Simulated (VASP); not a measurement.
# LiCmS2: single point with PBE+U

The system is LiCmS2.

```xyz
4
Lattice="2.0049 1.1575 6.2222 -2.0049 1.1575 6.2222 0.0000 -2.3150 6.2222" Properties=species:S:1:pos:R:3 pbc="T T T"
Li    0.0000    0.0000    9.3333
Cm    0.0000    0.0000    0.0000
S     0.0000    0.0000    4.6346
S     0.0000    0.0000   14.0320
```

```yaml
Program: VASP 6.6.1
Task: single point
Functional: PBE
Potentials_or_basis: VASP PAW PBE potentials, release 64 (Li_sv, Cm, S)
Cutoff: 520 eV
k_mesh: 8 × 8 × 8
Occupations: gaussian, width 0.05 eV
Spin: collinear spin
Starting_moments: "[0.0, 7.41, 0.0, 0.0] μB"
Hubbard_terms: Cm f U = 4.0 eV
```

```
Largest force                                         : 0.005 eV/Å
Band gap on the k mesh                                : 1.26 eV (least direct gap 2.21 eV)
Net moment                                            : 7.00 μB per cell
Site moments                                          : Li -0.00; Cm +6.87; S -0.04 μB
Valence electrons inside the program's atomic spheres : Li 2.03; Cm 16.13; S 3.77
```

Forces on the atoms (eV/Å):
```
Li   0.000  0.000  0.000
Cm   0.000  0.000  0.000
S    0.000  0.000  0.005
S    0.000  0.000 -0.005
```

Levels at points of the mesh, in eV from the valence-band top:
Spin up:
| k point | band 16 | band 17 | band 18 | band 19 | band 20 | band 21 | band 22 | band 23 | band 24 | band 25 |
| --- | --- | --- | --- | --- | --- | --- | --- | --- | --- | --- |
| (0.00, 0.00, 0.00) | -2.31 | -2.31 | -0.23 | -0.23 | 0.00 | 2.80 | 2.80 | 3.15 | 3.52 | 4.49 |
| (0.50, 0.00, 0.00) | -2.84 | -2.44 | -2.40 | -1.19 | -0.71 | 1.94 | 4.96 | 5.10 | 5.67 | 5.87 |
| (0.50, 0.50, 0.00) | -2.83 | -2.09 | -1.74 | -1.21 | -0.94 | 1.27 | 4.51 | 4.83 | 5.26 | 5.32 |
| (0.50, 0.50, 0.50) | -2.22 | -2.22 | -1.54 | -0.38 | -0.38 | 2.56 | 2.86 | 2.86 | 5.03 | 5.03 |
Spin down:
```
           k point  band 10  band 11  band 12  band 13  band 14  band 15  band 16  band 17
(0.00, 0.00, 0.00)    -2.11    -0.87    -0.87    -0.71     3.34     3.57     3.77     3.77
(0.50, 0.00, 0.00)    -2.54    -2.29    -1.23    -1.05     2.72     3.48     3.58     3.65
(0.50, 0.50, 0.00)    -1.90    -1.58    -1.54    -1.37     1.97     3.30     3.55     3.68
(0.50, 0.50, 0.50)    -2.01    -2.01    -1.00    -1.00     3.26     3.34     3.76     3.76
```

Eigenvalues of the final occupation matrices:
| site | spin | trace | eigenvalues |
| --- | --- | --- | --- |
| site 2 f | 1 | 6.95 | 0.99 0.99 0.99 0.99 0.99 0.99 1.00 |
| site 2 f | 2 | 0.10 | 0.00 0.01 0.01 0.01 0.02 0.02 0.03 |

It took 14 min on 1 thread of Intel(R) Xeon(R) Platinum 8259CL CPU @ 2.50GHz (Skylake/Cascade Lake), with other jobs on the host, peak memory 0.63 GiB.

Caveat: the magnetic or orbital state may not be the lowest; spin-orbit coupling is left out, which moves the levels of the heavy elements. A k mesh can miss the band edges.
